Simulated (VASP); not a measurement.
A run of VASP 6.6.1 is set up as follows.

Contents of INCAR:

```
SYSTEM = Cu3Ru
ALGO     = Normal         ! electronic algorithm
EDIFF    = 1E-6           ! SCF threshold, eV
ENCUT    = 600            ! plane-wave cutoff, eV
GGA      = PE             ! functional
GGA_COMPAT= .False.      
ISIF     = 2              ! what is computed and relaxed
ISMEAR   = 0              ! smearing method
ISPIN    = 2              ! spin polarisation
LASPH    = .True.         ! aspherical terms in the spheres
LCHARG   = .False.        ! write CHGCAR
LMAXMIX  = 4              ! l up to which the mixer works
LORBIT   = 11             ! projections on sites
LREAL    = .False.        ! projectors in reciprocal space
LWAVE    = .False.        ! write WAVECAR
MAGMOM   = 0 0 0 1        ! initial moments
NBANDS   = 36             ! bands
NELM     = 200            ! most SCF steps
PREC     = Accurate       ! precision mode
SIGMA    = 0.1            ! smearing width, eV
```

KPOINTS

```
k-points
0
Gamma
  6 6 6
  0 0 0
```

POSCAR

```
Cu3Ru
1.0
    0.0000000000      2.9352917963      2.9352917963
    2.9352917963      0.0000000000      2.9352917963
    2.9352917963      2.9352917963      0.0000000000
Cu Ru
3 1
Direct
    0.7500000000      0.7500000000      0.7500000000
    0.2500000000      0.2500000000      0.2500000000
    0.0000000000      0.0000000000      0.0000000000
    0.5000000000      0.5000000000      0.5000000000
```

Potentials or basis: VASP PAW PBE potentials, release 64 (Cu, Ru_pv).

Run with:

```sh
$ cat potpaw_PBE.64/Cu/POTCAR potpaw_PBE.64/Ru_pv/POTCAR > POTCAR
$ mpirun -np 1 vasp_std > vasp.out
```

Problem. Predict the net moment.

Solution. 1.40 μB per cell.

Problem. Predict the site moments.

Solution. Cu +0.11, +0.04 (each value once); Ru +1.13 μB.

Problem. Estimate the pressure.

Solution. 1.2 GPa.

Run time: the PBE single point behind this (4 atoms in its input) took 1.9 min of wall time on one MPI rank of Intel Xeon 8481C. The host was shared with other jobs.
